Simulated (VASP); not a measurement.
Ti, 2 atoms in the cell. The typed cell holds 2 atoms: a = 3.016 Å, b = 3.016 Å, c = 5.647 Å, α = 105.47°, β = 105.47°, γ = 120.02°. 

* Program: VASP 6.6.1
* Task: single point
* Functional: PBE
* Potentials or basis: VASP PAW PBE potentials, release 64 (Ti_sv)
* Cutoff: 520 eV
* k mesh: 23 × 23 × 11
* Occupations: fermi-dirac, width 0.1 eV
* Spin: no spin polarisation
* Dipole correction: no
* Further INCAR settings: ALGO = Normal; EDIFF = 1e-06; NBANDS = 19

Potentials or basis: VASP PAW PBE potentials, release 64 (Ti_sv).

Command:

```bash
$ cat potpaw_PBE.64/Ti_sv/POTCAR > POTCAR
$ mpirun -np 1 vasp_std > vasp.out
```

Hardware: 1 thread of Oxide Virtual Turin-like Processor, with other jobs on the host.

Q: How long does it take, and how much memory?

A: Run time: 19 min on 1 thread of Oxide Virtual Turin-like Processor (shared host), peak memory 0.85 GiB. Counts: scf iterations 13, k points 1524.
